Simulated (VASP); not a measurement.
# RbCl (Fm-3m) in VASP: settings compared

RbCl is run at these levels: PBE, PBEsol+D3(BJ); tasks: single point.

Program: VASP 6.6.1. These are calculated values, not measurements. Logs are shortened: lines on timing, memory, paths and dates and some standing lists are left out, and cuts for length are marked.

## (1) The cell of the first run

It takes space group Fm-3m (No. 225, cubic). Conventional cell: a = 6.548 Å, b = 6.548 Å, c = 6.548 Å, α = 90.00°, β = 90.00°, γ = 90.00°. Within 4.3 Å of Rb (site symmetry m-3m) lie 6 Cl at 3.27 Å. Within 4.3 Å of Cl (site symmetry m-3m) lie 6 Rb at 3.27 Å.

## (2) Single point, PBE

INCAR

```
ALGO = Normal ; EDIFF = 1E-6
ENCUT = 500 ; GGA = PE
GGA_COMPAT = False ; ISIF = 2
ISMEAR = -1 ; LASPH = True
LCHARG = True ; LELF = True
LREAL = False ; LVHAR = True
LWAVE = False ; NBANDS = 15
NELM = 120 ; PREC = Accurate
SIGMA = 0.02
```

KPOINTS

```
k-points
0
Gamma
  5 5 5
```

POSCAR

```
RbCl
1.0
    0.0000000000      3.2740000000      3.2740000000
    3.2740000000      0.0000000000      3.2740000000
    3.2740000000      3.2740000000      0.0000000000
Rb Cl
1 1
Direct
    0.0000000000      0.0000000000      0.0000000000
    0.5000000000      0.5000000000      0.5000000000
```

Potentials or basis: VASP PAW PBE potentials, release 64 (Rb_sv, Cl).

Run with:

```bash
$ cat potpaw_PBE.64/Rb_sv/POTCAR potpaw_PBE.64/Cl/POTCAR > POTCAR
$ mpirun -np 1 vasp_std > vasp.out
```

OUTCAR:

```text
EDIFF = 1E-6
   ENCUT = 500
   GGA = PE
   ISIF = 2
   ISMEAR = -1
   LASPH = True
   LREAL = False
   NELM = 120
   PREC = Accurate

 ion  position               nearest neighbor table
   1  0.000  0.000  0.000-   2 3.27   2 3.27   2 3.27   2 3.27   2 3.27   2 3.27
   2  0.500  0.500  0.500-   1 3.27   1 3.27   1 3.27   1 3.27   1 3.27   1 3.27

  LATTYP: Found a face centered cubic cell.
 ALAT       =     6.5480000000

  Lattice vectors:

 A1 = (   0.0000000000,   3.2740000000,   3.2740000000)
 A2 = (   3.2740000000,   0.0000000000,   3.2740000000)
 A3 = (   3.2740000000,   3.2740000000,   0.0000000000)

Analysis of symmetry for initial positions (statically):
=====================================================================
 Subroutine PRICEL returns:
 Original cell was already a primitive cell.

 Routine SETGRP: Setting up the symmetry group for a
 face centered cubic supercell.

 Subroutine GETGRP returns: Found 48 space group operations
 (whereof 48 operations were pure point group operations)
 out of a pool of 48 trial point group operations.

The static configuration has the point symmetry O_h .

Analysis of symmetry for dynamics (positions and initial velocities):
=====================================================================
 Subroutine PRICEL returns:
 Original cell was already a primitive cell.

 Routine SETGRP: Setting up the symmetry group for a
 face centered cubic supercell.

 Subroutine GETGRP returns: Found 48 space group operations
 (whereof 48 operations were pure point group operations)
 out of a pool of 48 trial point group operations.

The dynamic configuration has the point symmetry O_h .

 Subroutine INISYM returns: Found 48 space group operations
 (whereof 48 operations are pure point group operations),
 and found     1 'primitive' translations

----------------------------------------------------------------------------------------

                                     Primitive cell

  volume of cell :      70.1885

  direct lattice vectors                    reciprocal lattice vectors
     0.000000000  3.274000000  3.274000000    -0.152718387  0.152718387  0.152718387
     3.274000000  0.000000000  3.274000000     0.152718387 -0.152718387  0.152718387
     3.274000000  3.274000000  0.000000000     0.152718387  0.152718387 -0.152718387

  length of vectors
     4.630135203  4.630135203  4.630135203     0.264516006  0.264516006  0.264516006

  position of ions in fractional coordinates (direct lattice)
     0.000000000  0.000000000  0.000000000
     0.500000000  0.500000000  0.500000000

  ion indices of the primitive-cell ions
   primitive index   ion index
                 1           1
                 2           2

----------------------------------------------------------------------------------------

 KPOINTS: k-points

Automatic generation of k-mesh.
 Grid dimensions read from file:
 generate k-points for:    5    5    5

 Generating k-lattice:

  Cartesian coordinates                     Fractional coordinates (reciprocal lattice)
    -0.030543677  0.030543677  0.030543677     0.200000000  0.000000000  0.000000000
     0.030543677 -0.030543677  0.030543677     0.000000000  0.200000000  0.000000000
     0.030543677  0.030543677 -0.030543677     0.000000000  0.000000000  0.200000000

  Length of vectors
     0.052903201  0.052903201  0.052903201

  Shift w.r.t. Gamma in fractional coordinates (k-lattice)
     0.000000000  0.000000000  0.000000000

 Subroutine IBZKPT returns following result:
 ===========================================

 Found     10 irreducible k-points:

 Following reciprocal coordinates:
            Coordinates               Weight
  0.000000  0.000000  0.000000      1.000000
  0.200000  0.000000  0.000000      8.000000
  0.400000  0.000000  0.000000      8.000000
  0.200000  0.200000  0.000000      6.000000
  0.400000  0.200000  0.000000     24.000000
 -0.400000  0.200000  0.000000     24.000000
 -0.200000  0.200000  0.000000     12.000000
  0.400000  0.400000  0.000000      6.000000
 -0.400000  0.400000  0.000000     12.000000
 -0.400000  0.400000  0.200000     24.000000
   k-points           NKPTS =     10   k-points in BZ     NKDIM =     10   number of bands    NBANDS=     15
   number of dos      NEDOS =    301   number of ions     NIONS =      2
   total plane-waves  NPLWV =  46656
   dimension x,y,z NGX =    36 NGY =   36 NGZ =   36
   dimension x,y,z NGXF=    72 NGYF=   72 NGZF=   72
   ions per type =               1   1
   NGX,Y,Z   is equivalent  to a cutoff of  12.93, 12.93, 12.93 a.u.
   NGXF,Y,Z  is equivalent  to a cutoff of  25.85, 25.85, 25.85 a.u.
 SYSTEM =  unknown system
   PREC   = accura    normal or accurate (medium, high low for compatibility)
   ISTART =      0    job   : 0-new  1-cont  2-samecut
   ICHARG =      2    charge: 1-file 2-atom 10-const
   ISPIN  =      1    spin polarized calculation?
   LNONCOLLINEAR =      F non collinear calculations
   LSORBIT =      F    spin-orbit coupling
   LASPH  =      T    aspherical Exc in radial PAW
   ENCUT  =  500.0 eV  36.75 Ry    6.06 a.u.   8.44  8.44  8.44*2*pi/ulx,y,z
   NELM   =    120;   NELMIN=  2; NELMDL= -5     # of ELM steps
   EDIFF  = 0.1E-05   stopping-criterion for ELM
   LREAL  =      F    real-space projection
   EDIFFG = 0.1E-04   stopping-criterion for IOM
   NSW    =      0    number of steps for IOM
   IBRION =     -1    ionic relax: 0-MD 1-quasi-New 2-CG
   NFREE  =      0    steps in history (QN), initial steepest desc. (CG)
   ISIF   =      2    stress and relaxation
   ISYM   =      2    0-nonsym 1-usesym 2-fastsym
   POTIM  = 0.5000    time-step for ionic-motion
   TEBEG  =    0.0;   TEEND  =   0.0 temperature during run
   PSTRESS=    0.0 pullay stress
   NELECT =      16.0000    total number of electrons
   NUPDOWN=      -1.0000    fix difference up-down
   EMIN   =  10.00;   EMAX   =-10.00  energy-range for DOS
   EFERMI =   0.00;   METHOD = LEGACY
   ISMEAR =    -1;   SIGMA  =   0.02  broadening in eV -4-tet -1-fermi 0-gaus
   EFERMI_NEDOS =   21; number of points for ismear=-14 and -15
   IALGO  =     38    algorithm
   IMIX   =      4    mixing-type and parameters
     AMIX     =   0.40;   BMIX     =  1.00
     AMIX_MAG =   1.60;   BMIX_MAG =  1.00
  volume/ion in A,a.u.               =      35.09       236.83
  Fermi-wavevector in a.u.,A,eV,Ry     =   1.000060  1.889840 13.607465  1.000120
  Thomas-Fermi vector in A             =   2.132392
   LORBIT       =      0    0 simple, 1 ext, 2 COOP (PROOUT), +10 PAW based schemes
   GGA     = PE    functional components
   LHFCALC =     F    Hartree Fock is set to
   AEXX    =    0.0000 exact exchange contribution
   IVDW    =     0    specifies the selected vdW correction
   LEPSILON=     F    determine dielectric tensor
   LRPA    =     F    only Hartree local field effects (RPA)
 non-spin polarized calculation
  energy-cutoff  :      500.00
  volume of cell :       70.19
 maximum number of plane-waves:      1807
 NGX is ok and might be reduce to    36

 number of electron      16.0000001 magnetization

 Free energy of the ion-electron system (eV)
  ---------------------------------------------------
  ext. energy  EPLUGINS =         0.00000000
  ---------------------------------------------------
  free energy    TOTEN  =        -6.65812934 eV

  energy without entropy =       -6.65812934  energy(sigma->0) =       -6.65812934

 E-fermi :  -1.3369     XC(G=0):  -7.4134

 val. band max:       -1.8203602506   @ k =   0.0000   0.0000   0.0000
 cond. band min:       3.2263955793   @ k =   0.0000   0.0000   0.0000
 fundamental gap:      5.0467558299
 Fermi energy:        -1.3369128000

 k-point     1 :       0.0000    0.0000    0.0000
  band No.  band energies     occupation
      1     -25.7070      2.00000
      2     -13.8324      2.00000
      3      -9.7558      2.00000
      4      -9.7558      2.00000
      5      -9.7558      2.00000
      6      -1.8204      2.00000
      7      -1.8204      2.00000
      8      -1.8204      2.00000
      9       3.2264      0.00000
     10       6.1833      0.00000
     11       6.1833      0.00000
     12       6.1833      0.00000
     13       7.1766      0.00000
     14       7.1766      0.00000
     15      10.3366      0.00000

 k-point     2 :       0.2000    0.0000    0.0000
  band No.  band energies     occupation
      1     -25.7011      2.00000
      2     -13.8559      2.00000
      3      -9.7602      2.00000
      4      -9.7602      2.00000
      5      -9.7451      2.00000
      6      -2.1741      2.00000
      7      -1.9481      2.00000
      8      -1.9481      2.00000
      9       4.1004      0.00000
     10       5.9843      0.00000
     11       6.6839      0.00000
     12       6.6839      0.00000
     13       7.7670      0.00000
     14       7.7670      0.00000
     15      11.7855      0.00000

 k-point     3 :       0.4000    0.0000    0.0000
  band No.  band energies     occupation
      1     -25.6914      2.00000
      2     -13.8936      2.00000
      3      -9.7671      2.00000
      4      -9.7671      2.00000
      5      -9.7284      2.00000
      6      -2.6352      2.00000
      7      -2.1410      2.00000
      8      -2.1410      2.00000
      9       5.6751      0.00000
     10       6.1181      0.00000
     11       7.9720      0.00000
     12       7.9720      0.00000
     13       9.1272      0.00000
     14       9.1272      0.00000
     15      10.6197      0.00000

 k-point     4 :       0.2000    0.2000    0.0000
  band No.  band energies     occupation
      1     -25.6992      2.00000
      2     -13.8475      2.00000
      3      -9.7924      2.00000
      4      -9.7924      2.00000
      5      -9.7388      2.00000
      6      -2.2918      2.00000
      7      -1.8723      2.00000
      8      -1.8723      2.00000
      9       4.2077      0.00000
     10       5.3387      0.00000
     11       7.2010      0.00000
     12       7.2010      0.00000
     13       7.4990      0.00000
     14       8.2532      0.00000
     15      12.1869      0.00000

 k-point     5 :       0.4000    0.2000    0.0000
  band No.  band energies     occupation
      1     -25.6910      2.00000
      2     -13.8540      2.00000
      3      -9.8186      2.00000
      4      -9.8085      2.00000
      5      -9.7914      2.00000
      6      -2.4291      2.00000
      7      -2.0611      2.00000
      8      -1.9996      2.00000
      9       5.2633      0.00000
     10       5.4898      0.00000
     11       8.0985      0.00000
     12       8.2664      0.00000
     13       8.5080      0.00000
     14       8.7880      0.00000
     15      10.2872      0.00000

 k-point     6 :      -0.4000    0.2000    0.0000
  band No.  band energies     occupation
      1     -25.6878      2.00000
      2     -13.8662      2.00000
      3      -9.8722      2.00000
      4      -9.7864      2.00000
      5      -9.7601      2.00000
      6      -2.5226      2.00000
      7      -2.1447      2.00000
      8      -2.1039      2.00000
      9       5.8632      0.00000
     10       6.2416      0.00000
     11       7.9029      0.00000
     12       8.3589      0.00000
     13       8.5718      0.00000
     14       9.9838      0.00000
     15      10.2598      0.00000

 k-point     7 :      -0.2000    0.2000    0.0000
  band No.  band energies     occupation
      1     -25.6940      2.00000
      2     -13.8676      2.00000
      3      -9.8364      2.00000
      4      -9.7563      2.00000
      5      -9.7299      2.00000
      6      -2.4578      2.00000
      7      -2.1159      2.00000
      8      -1.9450      2.00000
      9       5.0581      0.00000
     10       5.8202      0.00000
     11       7.1368      0.00000
     12       7.8347      0.00000
     13       8.1471      0.00000
     14       8.9584      0.00000
     15      10.7091      0.00000

 k-point     8 :       0.4000    0.4000    0.0000
  band No.  band energies     occupation
      1     -25.6870      2.00000
      2     -13.8008      2.00000
      3      -9.9608      2.00000
      4      -9.8523      2.00000
      5      -9.8523      2.00000
      6      -2.2339      2.00000
      7      -1.9173      2.00000
      8      -1.9173      2.00000
      9       4.4921      0.00000
     10       5.8318      0.00000
     11       8.1503      0.00000
     12       8.4053      0.00000
     13       9.1568      0.00000
     14       9.5012      0.00000
     15       9.5012      0.00000

 k-point     9 :      -0.4000    0.4000    0.0000
  band No.  band energies     occupation
      1     -25.6850      2.00000
      2     -13.8080      2.00000
      3      -9.9973      2.00000
      4      -9.8390      2.00000
      5      -9.8302      2.00000
      6      -2.1393      2.00000
      7      -2.1159      2.00000
      8      -2.0091      2.00000
      9       4.8849      0.00000
     10       6.9854      0.00000
     11       7.2117      0.00000
     12       8.2098      0.00000
     13       8.8072      0.00000
     14       9.4243      0.00000
     15      10.7664      0.00000

 k-point    10 :      -0.4000    0.4000    0.2000
  band No.  band energies     occupation
      1     -25.6861      2.00000
      2     -13.8303      2.00000
      3      -9.9130      2.00000
      4      -9.9079      2.00000
      5      -9.7516      2.00000
      6      -2.3269      2.00000
      7      -2.1168      2.00000
      8      -2.0159      2.00000
      9       5.4646      0.00000
     10       6.1873      0.00000
     11       7.4780      0.00000
     12       8.3117      0.00000
     13       9.2731      0.00000
     14       9.3834      0.00000
     15      10.3391      0.00000

------------------------ aborting loop because EDIFF is reached ----------------------------------------

  FORCE on cell =-STRESS in cart. coord.  units (eV):
  Direction    XX          YY          ZZ          XY          YZ          ZX
  --------------------------------------------------------------------------------------
  -------------------------------------------------------------------------------------
  Total        0.5039320      0.5039320      0.5039320      0.0000000      0.0000000     -0.0000000
  in kB       11.5031427     11.5031427     11.5031427      0.0000000      0.0000000     -0.0000000
  external PRESSURE =      11.5031427 kB  Pullay stress =       0.0000000 kB

 VOLUME and BASIS-vectors are now :
 -----------------------------------------------------------------------------
  energy-cutoff  :      500.00
  volume of cell :       70.19
      direct lattice vectors                 reciprocal lattice vectors
     0.000000000  3.274000000  3.274000000    -0.152718387  0.152718387  0.152718387
     3.274000000  0.000000000  3.274000000     0.152718387 -0.152718387  0.152718387
     3.274000000  3.274000000  0.000000000     0.152718387  0.152718387 -0.152718387

 POSITION                                       TOTAL-FORCE (eV/Angst)
 -----------------------------------------------------------------------------------
      0.00000      0.00000      0.00000         0.000000      0.000000      0.000000
      3.27400      3.27400      3.27400        -0.000000     -0.000000     -0.000000
 -----------------------------------------------------------------------------------
    total drift:                                0.000000      0.000000      0.000000

  FREE ENERGIE OF THE ION-ELECTRON SYSTEM (eV)
  ---------------------------------------------------
  free  energy   TOTEN  =        -6.6581293352 eV

  energy  without entropy=       -6.6581293352  energy(sigma->0) =       -6.65812934
```

It took 14 s on 1 thread of Intel Xeon 8259CL, shared host; peak memory 0.2 GiB.

What came out:

```yaml
Free_energy: -6.6581 eV
Pressure: 1.2 GPa
Band_gap_on_the_k_mesh: 5.05 eV
```

Levels at points of the mesh, in eV from the valence-band top:
```tsv
k point	band 4	band 5	band 6	band 7	band 8	band 9	band 10	band 11	band 12	band 13
(0.00, 0.00, 0.00)	-7.94	-7.94	0.00	0.00	0.00	5.05	8.00	8.00	8.00	9.00
```

## (3) Single point, PBEsol+D3(BJ) (32.99 Å³/atom)

This run uses another cell than the first one, of 32.99 Å³/atom.

INCAR

```
PREC = Accurate ; ENCUT = 500
EDIFF = 1E-6 ; ISMEAR = 0
SIGMA = 0.01 ; LREAL = F
LASPH = T ; NELM = 120
ALGO = Normal ; ISIF = 2
LWAVE = F ; LCHARG = T
GGA = PS ; IVDW = 12
LELF = T ; LVHAR = T
NBANDS = 15 ; GGA_COMPAT = F
```

KPOINTS

```
Automatic mesh
0
Gamma
  7 7 7
```

POSCAR

```
RbCl
1.0
    0.0000000000      3.2071649199      3.2071649199
    3.2071649199      0.0000000000      3.2071649199
    3.2071649199      3.2071649199      0.0000000000
Rb Cl
1 1
Direct
    0.0000000000      0.0000000000      0.0000000000
    0.5000000000      0.5000000000      0.5000000000
```

Potentials or basis: VASP PAW PBE potentials, release 64 (Rb_sv, Cl).

Run with:

```bash
$ cat potpaw_PBE.64/Rb_sv/POTCAR potpaw_PBE.64/Cl/POTCAR > POTCAR
$ mpirun -np 1 vasp_std > vasp.out
```

Run time: 25 s. Hardware: 1 thread of Intel Xeon 8259CL, shared host; peak memory 0.21 GiB.

The run converged. Its results:

| Property | Result |
| --- | --- |
| Free energy | -7.2881 eV |
| Pressure | 0.1 GPa |
| Band gap on the k mesh | 5.08 eV |
| Dispersion energy per atom | -0.204 eV |

Levels at points of the mesh, in eV from the valence-band top:
```csv
k point,band 6,band 7,band 8,band 9,band 10,band 11
"(0.00, 0.00, 0.00)",0.00,0.00,0.00,5.08,7.93,7.93
```

Caveat: the PAW data sets were made with another functional, which shifts forces and pressure a little.
